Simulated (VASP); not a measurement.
A run of VASP 6.6.1 is set up as follows.

File INCAR:

```
PREC = Accurate ; ENCUT = 520
EDIFF = 1E-6 ; ISMEAR = -1
SIGMA = 0.05 ; LREAL = Auto
LASPH = T ; NELM = 100
ALGO = Normal ; ISIF = 2
LWAVE = F ; LCHARG = F
GGA = PS ; NELECT = 346.0
ISYM = 0 ; NBANDS = 198
```

The input KPOINTS:

```
Automatic mesh
0
Gamma
  1 1 1
  0.25 0.25 0.25
```

The input POSCAR:

```
Cs7Sn8HBr24
1.0
   11.5000000000      0.0000000000      0.0000000000
    0.0000000000     11.5000000000      0.0000000000
    0.0000000000      0.0000000000     11.5000000000
Cs Sn Br H
7 8 24 1
Direct
    0.0017650000      0.0178900000      0.0227860000
    0.0191970000      0.9918540000      0.5005950000
    0.0144590000      0.5008110000      0.9756060000
    0.9509720000      0.4962440000      0.4946770000
    0.4348170000      0.0116330000      0.0111050000
    0.5142650000      0.9913260000      0.4562640000
    0.5143050000      0.4801330000      0.9943680000
    0.2421910000      0.3104170000      0.3137510000
    0.2499660000      0.2492820000      0.7614160000
    0.2502870000      0.7575810000      0.2488330000
    0.2567590000      0.7523510000      0.7515350000
    0.7476750000      0.2519680000      0.2509600000
    0.7513770000      0.2487660000      0.7512300000
    0.7530860000      0.7511880000      0.2476590000
    0.7543190000      0.7533550000      0.7520020000
    0.2177420000      0.2454620000      0.0022490000
    0.2772730000      0.1698970000      0.5180830000
    0.2081700000      0.7767200000      0.0047860000
    0.2811600000      0.7729890000      0.5076130000
    0.7862160000      0.2576390000      0.9998010000
    0.7302610000      0.2440780000      0.5012380000
    0.7983960000      0.7519780000      0.0001010000
    0.7330900000      0.7555280000      0.5007980000
    0.0071900000      0.2629650000      0.2862610000
    0.0006960000      0.2805930000      0.7249660000
    0.0015340000      0.7376620000      0.2869500000
    0.0059790000      0.7227130000      0.7177780000
    0.5116210000      0.2347430000      0.2249310000
    0.5029230000      0.2247600000      0.7907770000
    0.5041980000      0.7756430000      0.2121380000
    0.5057900000      0.7825270000      0.7934630000
    0.2302040000      0.0002580000      0.2482210000
    0.2099040000      0.0045000000      0.7773240000
    0.2615600000      0.5139340000      0.1676850000
    0.2755930000      0.5077470000      0.7740320000
    0.7758040000      0.0003870000      0.2550720000
    0.7928010000      0.0014010000      0.7508230000
    0.7426790000      0.5018250000      0.2411740000
    0.7398200000      0.5020990000      0.7573020000
    0.1967510000      0.4181660000      0.4214830000
```

Potentials or basis: VASP PAW PBE potentials, release 64 (Cs_sv, Sn_d, Br, H).

Launch:

```bash
$ cat potpaw_PBE.64/Cs_sv/POTCAR potpaw_PBE.64/Sn_d/POTCAR potpaw_PBE.64/Br/POTCAR potpaw_PBE.64/H/POTCAR > POTCAR
$ mpirun -np 1 vasp_std > vasp.out
```

Question: Predict the largest force.

Answer: 0.038 eV/Å.

Forces in eV/Å, atoms in the order of the input:
```
Cs  -0.001 -0.004 -0.004
Cs   0.004 -0.003  0.004
Cs   0.003  0.003 -0.004
Cs   0.012  0.002  0.002
Cs   0.000 -0.002 -0.007
Cs  -0.004  0.004  0.001
Cs   0.000  0.003  0.003
Sn  -0.025 -0.014 -0.009
Sn   0.000  0.004 -0.018
Sn   0.002 -0.008 -0.011
Sn  -0.015  0.025  0.024
Sn   0.025  0.001  0.007
Sn   0.010  0.010 -0.002
Sn   0.004  0.002  0.014
Sn   0.013  0.000 -0.003
Br  -0.004 -0.004  0.015
Br   0.014  0.007  0.006
Br  -0.007 -0.013 -0.003
Br   0.004  0.004  0.007
Br  -0.003  0.005  0.023
Br   0.002 -0.011 -0.010
Br  -0.004 -0.003  0.020
Br  -0.010  0.015 -0.016
Br   0.015 -0.009 -0.007
Br   0.006 -0.010 -0.019
Br   0.017 -0.018 -0.007
Br  -0.027  0.002  0.004
Br  -0.029 -0.007 -0.016
Br  -0.004 -0.003  0.004
Br  -0.016  0.007 -0.001
Br   0.027 -0.007 -0.007
Br   0.003  0.013 -0.005
Br  -0.006 -0.010 -0.015
Br   0.010  0.000  0.007
Br   0.005  0.002  0.006
Br   0.002  0.017  0.009
Br  -0.007  0.014 -0.007
Br   0.002 -0.009 -0.007
Br  -0.012 -0.016  0.020
H   -0.006  0.014  0.002
```

Caveat: the cell carries a net charge on a neutralising background, which shifts energy and pressure; the PAW data sets were made with another functional, which shifts forces and pressure a little.

Timing: the PBEsol single point behind this (40 atoms in its input) took 66 min (wall time) on one MPI rank of virtual AMD Turin. The host was shared, so the time is rough.
